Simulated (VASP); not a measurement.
# Cu2O in VASP: further runs

Cu2O is run at these levels: PBE; tasks: single point.

Program: VASP 6.6.1. These are calculated values, not measurements. Logs are shortened: lines on timing, memory, paths and dates and some standing lists are left out, and cuts for length are marked.

**Experimental background.**

From “Importance of surface oxygen vacancies for ultrafast hot carrier relaxation and transport in Cu2O”, 2021, arxiv:2103.03167, for a bulk crystal of Cu2O: band gap 2.17 eV (direct).

The runs below are set against these values where they give the same quantity.

### Step 1. The cell of the first run

It takes space group P4_2/nnm (No. 134, tetragonal). The conventional cell has a = 4.298 Å, b = 4.298 Å, c = 4.427 Å, α = 90.00°, β = 90.00°, γ = 90.00°. Cu (site symmetry 2/m) has 2 O at 1.88 Å within 2.5 Å. Within 2.5 Å of O (site symmetry -42m) lie 4 Cu at 1.88 Å.

### Step 2. Single point, PBE (strain along c alone, the other axes held: +3.0 %)

Contents of INCAR:

```
SYSTEM = Cu2O
  PREC = Accurate
  ENCUT = 600
  EDIFF = 1E-6
  ISMEAR = 0
  SIGMA = 0.02
  LREAL = .FALSE.
  LASPH = .TRUE.
  NELM = 120
  ALGO = Normal
  ISIF = 2
  LWAVE = .FALSE.
  LCHARG = .FALSE.
  GGA = PE
  NBANDS = 37
  GGA_COMPAT = .FALSE.
```

Contents of KPOINTS:

```
Automatic mesh
0
G
  8 8 8
  0 0 0
```

Contents of POSCAR:

```
Cu2O
1.0
    4.2982410474      0.0000000000      0.0000000000
    0.0000000000      4.2982410474      0.0000000000
    0.0000000000      0.0000000000      4.4271882788
Cu O
4 2
Direct
    0.2500000000      0.2500000000      0.2500000000
    0.2500000000      0.7500000000      0.7500000000
    0.7500000000      0.7500000000      0.2500000000
    0.7500000000      0.2500000000      0.7500000000
    0.0000000000      0.0000000000      0.0000000000
    0.5000000000      0.5000000000      0.5000000000
```

Potentials or basis: VASP PAW PBE potentials, release 64 (Cu, O).

The run is started by

```sh
> cat potpaw_PBE.64/Cu/POTCAR potpaw_PBE.64/O/POTCAR > POTCAR
> mpirun -np 1 vasp_std > vasp.out
```

OUTCAR:

```text
SYSTEM = Cu2O
   PREC = Accurate
   ENCUT = 600
   EDIFF = 1E-6
   ISMEAR = 0
   LREAL = .FALSE.
   LASPH = .TRUE.
   NELM = 120
   ISIF = 2
   GGA = PE

 ion  position               nearest neighbor table
   1  0.250  0.250  0.250-   5 1.88   6 1.88
   2  0.250  0.750  0.750-   5 1.88   6 1.88
   3  0.750  0.750  0.250-   5 1.88   6 1.88
   4  0.750  0.250  0.750-   5 1.88   6 1.88
   5  0.000  0.000  0.000-   1 1.88   2 1.88   3 1.88   4 1.88
   6  0.500  0.500  0.500-   1 1.88   2 1.88   3 1.88   4 1.88

  LATTYP: Found a simple tetragonal cell.
 ALAT       =     4.2982410474
 C/A-ratio  =     1.0300000000

  Lattice vectors:

 A1 = (   4.2982410474,   0.0000000000,   0.0000000000)
 A2 = (   0.0000000000,   4.2982410474,   0.0000000000)
 A3 = (   0.0000000000,   0.0000000000,   4.4271882788)

Analysis of symmetry for initial positions (statically):
=====================================================================
 Subroutine PRICEL returns:
 Original cell was already a primitive cell.

 Routine SETGRP: Setting up the symmetry group for a
 simple tetragonal supercell.

 Subroutine GETGRP returns: Found 16 space group operations
 (whereof  8 operations were pure point group operations)
 out of a pool of 16 trial point group operations.

The static configuration has the point symmetry D_2d.
 The point group associated with its full space group is D_4h.

Analysis of symmetry for dynamics (positions and initial velocities):
=====================================================================
 Subroutine PRICEL returns:
 Original cell was already a primitive cell.

 Routine SETGRP: Setting up the symmetry group for a
 simple tetragonal supercell.

 Subroutine GETGRP returns: Found 16 space group operations
 (whereof  8 operations were pure point group operations)
 out of a pool of 16 trial point group operations.

The dynamic configuration has the point symmetry D_2d.
 The point group associated with its full space group is D_4h.

 Subroutine INISYM returns: Found 16 space group operations
 (whereof  8 operations are pure point group operations),
 and found     1 'primitive' translations

----------------------------------------------------------------------------------------

                                     Primitive cell

  volume of cell :      81.7918

  direct lattice vectors                    reciprocal lattice vectors
     4.298241047  0.000000000  0.000000000     0.232653308  0.000000000  0.000000000
     0.000000000  4.298241047  0.000000000     0.000000000  0.232653308  0.000000000
     0.000000000  0.000000000  4.427188279     0.000000000  0.000000000  0.225876998

  length of vectors
     4.298241047  4.298241047  4.427188279     0.232653308  0.232653308  0.225876998

  position of ions in fractional coordinates (direct lattice)
     0.250000000  0.250000000  0.250000000
     0.250000000  0.750000000  0.750000000
     0.750000000  0.750000000  0.250000000
     0.750000000  0.250000000  0.750000000
     0.000000000  0.000000000  0.000000000
     0.500000000  0.500000000  0.500000000

  ion indices of the primitive-cell ions
   primitive index   ion index
                 1           1
                 2           2
                 3           3
                 4           4
                 5           5
                 6           6

----------------------------------------------------------------------------------------

 KPOINTS: Automatic mesh

Automatic generation of k-mesh.
 Grid dimensions read from file:
 generate k-points for:    8    8    8

 Generating k-lattice:

  Cartesian coordinates                     Fractional coordinates (reciprocal lattice)
     0.029081664  0.000000000  0.000000000     0.125000000  0.000000000  0.000000000
     0.000000000  0.029081664  0.000000000     0.000000000  0.125000000  0.000000000
     0.000000000  0.000000000  0.028234625     0.000000000  0.000000000  0.125000000

  Length of vectors
     0.029081664  0.029081664  0.028234625

  Shift w.r.t. Gamma in fractional coordinates (k-lattice)
     0.000000000  0.000000000  0.000000000

 Subroutine IBZKPT returns following result:
 ===========================================

 Found     75 irreducible k-points:

 Following reciprocal coordinates:
            Coordinates               Weight
  0.000000  0.000000  0.000000      1.000000
  0.125000  0.000000  0.000000      4.000000
  0.250000  0.000000  0.000000      4.000000
  0.375000  0.000000  0.000000      4.000000
  0.500000  0.000000  0.000000      2.000000
  0.125000  0.125000  0.000000      4.000000
[... 16 lines left out ...]
  0.375000  0.125000  0.125000     16.000000
  0.500000  0.125000  0.125000      8.000000
 [... further k-points ...]
   k-points           NKPTS =     75   k-points in BZ     NKDIM =     75   number of bands    NBANDS=     37
   number of dos      NEDOS =    301   number of ions     NIONS =      6
   total plane-waves  NPLWV =  46656
   dimension x,y,z NGX =    36 NGY =   36 NGZ =   36
   dimension x,y,z NGXF=    72 NGYF=   72 NGZF=   72
   ions per type =               4   2
   NGX,Y,Z   is equivalent  to a cutoff of  13.92, 13.92, 13.52 a.u.
   NGXF,Y,Z  is equivalent  to a cutoff of  27.85, 27.85, 27.04 a.u.
 SYSTEM =  Cu2O
   PREC   = accura    normal or accurate (medium, high low for compatibility)
   ISTART =      0    job   : 0-new  1-cont  2-samecut
   ICHARG =      2    charge: 1-file 2-atom 10-const
   ISPIN  =      1    spin polarized calculation?
   LNONCOLLINEAR =      F non collinear calculations
   LSORBIT =      F    spin-orbit coupling
   LASPH  =      T    aspherical Exc in radial PAW
   ENCUT  =  600.0 eV  44.10 Ry    6.64 a.u.   8.58  8.58  8.84*2*pi/ulx,y,z
   NELM   =    120;   NELMIN=  2; NELMDL= -5     # of ELM steps
   EDIFF  = 0.1E-05   stopping-criterion for ELM
   LREAL  =      F    real-space projection
   EDIFFG = 0.1E-04   stopping-criterion for IOM
   NSW    =      0    number of steps for IOM
   IBRION =     -1    ionic relax: 0-MD 1-quasi-New 2-CG
   NFREE  =      0    steps in history (QN), initial steepest desc. (CG)
   ISIF   =      2    stress and relaxation
   ISYM   =      2    0-nonsym 1-usesym 2-fastsym
   POTIM  = 0.5000    time-step for ionic-motion
   TEBEG  =    0.0;   TEEND  =   0.0 temperature during run
   PSTRESS=    0.0 pullay stress
   NELECT =      56.0000    total number of electrons
   NUPDOWN=      -1.0000    fix difference up-down
   EMIN   =  10.00;   EMAX   =-10.00  energy-range for DOS
   EFERMI =   0.00;   METHOD = LEGACY
   ISMEAR =     0;   SIGMA  =   0.02  broadening in eV -4-tet -1-fermi 0-gaus
   EFERMI_NEDOS =   21; number of points for ismear=-14 and -15
   IALGO  =     38    algorithm
   IMIX   =      4    mixing-type and parameters
     AMIX     =   0.40;   BMIX     =  1.00
     AMIX_MAG =   1.60;   BMIX_MAG =  1.00
  volume/ion in A,a.u.               =      13.63        91.99
  Fermi-wavevector in a.u.,A,eV,Ry     =   1.442894  2.726674 28.326543  2.081942
  Thomas-Fermi vector in A             =   2.561363
   LORBIT       =      0    0 simple, 1 ext, 2 COOP (PROOUT), +10 PAW based schemes
   GGA     = PE    functional components
   LHFCALC =     F    Hartree Fock is set to
   AEXX    =    0.0000 exact exchange contribution
   IVDW    =     0    specifies the selected vdW correction
   LEPSILON=     F    determine dielectric tensor
   LRPA    =     F    only Hartree local field effects (RPA)
 non-spin polarized calculation
 Gauss-broadening in eV      SIGMA  =   0.02
  energy-cutoff  :      600.00
  volume of cell :       81.79
 maximum number of plane-waves:      2753
 NGX is ok and might be reduce to    36
   NGX = 17   NGY = 17   NGZ = 17

 number of electron      55.9999989 magnetization

 Free energy of the ion-electron system (eV)
  ---------------------------------------------------
  ext. energy  EPLUGINS =         0.00000000
  ---------------------------------------------------
  free energy    TOTEN  =       -27.27820908 eV

  energy without entropy =      -27.27820908  energy(sigma->0) =      -27.27820908

 E-fermi :   4.3533     XC(G=0): -10.7445

 val. band max:        4.1797710971   @ k =   0.0000   0.0000   0.0000
 cond. band min:       4.5742486615   @ k =   0.0000   0.0000   0.0000
 fundamental gap:      0.3944775644
 Fermi energy:         4.3533087533

 k-point     1 :       0.0000    0.0000    0.0000
  band No.  band energies     occupation
      1     -15.5455      2.00000
      2     -14.9107      2.00000
      3      -2.6944      2.00000
      4      -2.5724      2.00000
      5      -2.5724      2.00000
      6      -0.3874      2.00000
[... 29 lines left out ...]
     36      13.4299      0.00000
     37      13.4299      0.00000

 k-point     2 :       0.1250    0.0000    0.0000
  band No.  band energies     occupation
      1     -15.5205      2.00000
      2     -14.9338      2.00000
      3      -2.6380      2.00000
      4      -2.5411      2.00000
      5      -2.5189      2.00000
      6      -0.7502      2.00000
[... 29 lines left out ...]
     36      12.7348      0.00000
     37      13.0781      0.00000

 k-point     3 :       0.2500    0.0000    0.0000
  band No.  band energies     occupation
      1     -15.4497      2.00000
      2     -15.0002      2.00000
      3      -2.4778      2.00000
      4      -2.4429      2.00000
      5      -2.3686      2.00000
      6      -1.2076      2.00000
[... 29 lines left out ...]
     36      12.1514      0.00000
     37      12.4511      0.00000
[... 761 lines left out ...]
 k-point    23 :       0.3750    0.1250    0.1250
  band No.  band energies     occupation
      1     -15.3257      2.00000
      2     -15.1104      2.00000
      3      -2.5240      2.00000
      4      -2.2524      2.00000
      5      -2.0209      2.00000
      6      -1.6891      2.00000
[... 29 lines left out ...]
     36      12.8779      0.00000
     37      13.3343      0.00000

 k-point    24 :       0.5000    0.1250    0.1250
  band No.  band energies     occupation
      1     -15.2464      2.00000
      2     -15.1867      2.00000
      3      -2.4455      2.00000
      4      -2.1773      2.00000
      5      -2.1181      2.00000
      6      -1.5323      2.00000
[... 29 lines left out ...]
     36      12.5723      0.00000
     37      14.0605      0.00000

 [... further k-points ...]

------------------------ aborting loop because EDIFF is reached ----------------------------------------

  FORCE on cell =-STRESS in cart. coord.  units (eV):
  Direction    XX          YY          ZZ          XY          YZ          ZX
  --------------------------------------------------------------------------------------
  -------------------------------------------------------------------------------------
  Total       -1.1970975     -1.1970975     -1.5072641      0.0000000      0.0000000     -0.0000000
  in kB      -23.4493382    -23.4493382    -29.5250349      0.0000000      0.0000000     -0.0000000
  external PRESSURE =     -25.4745705 kB  Pullay stress =       0.0000000 kB

 VOLUME and BASIS-vectors are now :
 -----------------------------------------------------------------------------
  energy-cutoff  :      600.00
  volume of cell :       81.79
      direct lattice vectors                 reciprocal lattice vectors
     4.298241047  0.000000000  0.000000000     0.232653308  0.000000000  0.000000000
     0.000000000  4.298241047  0.000000000     0.000000000  0.232653308  0.000000000
     0.000000000  0.000000000  4.427188279     0.000000000  0.000000000  0.225876998

 POSITION                                       TOTAL-FORCE (eV/Angst)
 -----------------------------------------------------------------------------------
      1.07456      1.07456      1.10680         0.000000      0.000000     -0.000000
      1.07456      3.22368      3.32039        -0.000000      0.000000      0.000000
      3.22368      3.22368      1.10680        -0.000000     -0.000000      0.000000
      3.22368      1.07456      3.32039         0.000000      0.000000     -0.000000
      0.00000      0.00000      0.00000        -0.000000      0.000000      0.000000
      2.14912      2.14912      2.21359        -0.000000      0.000000      0.000000
 -----------------------------------------------------------------------------------
    total drift:                                0.000000      0.000000      0.000000

  FREE ENERGIE OF THE ION-ELECTRON SYSTEM (eV)
  ---------------------------------------------------
  free  energy   TOTEN  =       -27.2782090814 eV

  energy  without entropy=      -27.2782090814  energy(sigma->0) =      -27.27820908
```

It took 6.1 min on 1 thread of Intel Xeon 8259CL, shared host; peak memory 0.35 GiB.

Results:

```yaml
Free_energy: -27.2782 eV
Pressure: -2.5 GPa
Band_gap_on_the_k_mesh: 0.39 eV
```

Caveat: the cell differs from its parent crystal (strain along c alone, the other axes held: +3.0 %). A k mesh can miss the band edges.

### Step 3. Single point, PBE

This run uses another cell than the first one, of 13.23 Å³/atom.

Contents of INCAR:

```
SYSTEM = Cu2O
PREC = Accurate
ENCUT = 600
EDIFF = 1E-6
ISMEAR = 0
SIGMA = 0.02
LREAL = .False.
LASPH = .True.
NELM = 120
ALGO = Normal
ISIF = 2
LWAVE = .False.
LCHARG = .False.
GGA = PE
NBANDS = 37
GGA_COMPAT = .False.
```

Contents of KPOINTS:

```
Automatic mesh
0
Gamma
  8 8 8
  0 0 0
```

Changes to POSCAR since step 2:

```diff
@@ -4,3 +4,3 @@
     0.0000000000      4.2982410474      0.0000000000
-    0.0000000000      0.0000000000      4.4271882788
+    0.0000000000      0.0000000000      4.2982410474
 Cu O
```

Potentials or basis: VASP PAW PBE potentials, release 64 (Cu, O).

The run is started by

```sh
> cat potpaw_PBE.64/Cu/POTCAR potpaw_PBE.64/O/POTCAR > POTCAR
> mpirun -np 1 vasp_std > vasp.out
```

Run time: 3.3 min. Hardware: 1 thread of Intel Xeon 8259CL, shared host; peak memory 0.26 GiB.

Results (log left out):

```yaml
Free_energy: -27.2921 eV
Pressure: 0.6 GPa
Band_gap_on_the_k_mesh: 0.48 eV
```

Levels at points of the mesh, in eV from the valence-band top:
| k point | band 24 | band 25 | band 26 | band 27 | band 28 | band 29 | band 30 | band 31 | band 32 | band 33 |
| --- | --- | --- | --- | --- | --- | --- | --- | --- | --- | --- |
| (0.00, 0.00, 0.00) | -1.51 | -1.51 | 0.00 | 0.00 | 0.00 | 0.48 | 1.34 | 1.34 | 7.79 | 7.79 |
| (0.50, 0.00, 0.00) | -1.62 | -1.15 | -1.15 | -0.38 | -0.38 | 2.21 | 2.21 | 4.25 | 4.25 | 7.29 |
| (0.50, 0.50, 0.00) | -1.42 | -1.16 | -1.16 | -0.63 | -0.63 | 1.91 | 1.91 | 3.81 | 3.81 | 6.74 |
| (0.50, 0.50, 0.50) | -1.56 | -0.97 | -0.55 | -0.55 | -0.55 | 2.51 | 2.51 | 2.51 | 4.80 | 4.80 |

### Step 4. Against experiment

Step 3. Measured gap of Cu2O: 2.17 eV (direct; quoted in “Importance of surface oxygen vacancies for ultrafast hot carrier relaxation and transport in Cu2O”, 2021, arxiv:2103.03167). This calculation gives 0.48 eV (-1.69 eV). So large a miss can be the level of theory's own, or it may mean another phase, state or a wrong row. The value is that of PBE on a finite k mesh, which can miss the band edges, without temperature or zero-point motion. Semilocal functionals fall short of measured gaps as a rule.
